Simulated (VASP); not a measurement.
Wanted: the native input for a VASP 6.6.1 run.

* Task: electric field gradients
* Functional: PBE
* Potentials or basis: VASP PAW PBE potentials, release 64 (Ag)
* Cutoff: 520 eV
* k mesh: 12 × 12 × 12
* Occupations: fermi-dirac, width 0.05 eV
* Spin: no spin polarisation
* Dipole correction: no
* Further INCAR settings: ALGO = Normal; EDIFF = 1e-08; NBANDS = 12

The structure of Ag lies in POSCAR:

```
Ag
1.0
    2.7786983616      0.0000000000      0.0000000000
    0.0000000000      2.7786983616      0.0000000000
    0.0000000000      0.0000000000      2.7786983616
Ag
1
Direct
    0.0000000000      0.0000000000      0.0000000000
```

This cell differs from its parent crystal: volume scaled by 1.03.

These files were run (other wordings do the same):

INCAR

```
SYSTEM = Ag
PREC = Accurate
ENCUT = 520
EDIFF = 1E-8
ISMEAR = -1
SIGMA = 0.05
LREAL = .FALSE.
LASPH = .TRUE.
NELM = 80
ALGO = Normal
ISIF = 2
LWAVE = .FALSE.
LCHARG = .FALSE.
GGA = PE
LEFG = .TRUE.
NBANDS = 12
```

KPOINTS

```
regular mesh
0
G
  12 12 12
  0 0 0
```

Potentials or basis: VASP PAW PBE potentials, release 64 (Ag).

Run with:

```console
$ cat potpaw_PBE.64/Ag/POTCAR > POTCAR
$ mpirun -np 1 vasp_std > vasp.out
```

Results of the run:

The pressure is -1.9 GPa.

Caveat: without QUAD_EFG the Cq values of the log hold for a quadrupole moment of 1 mb, not for the nuclei.

Wall time 8.4 s on 1 thread of Intel(R) Xeon(R) 6975P-C (Granite Rapids) (shared host), peak memory 0.14 GiB.
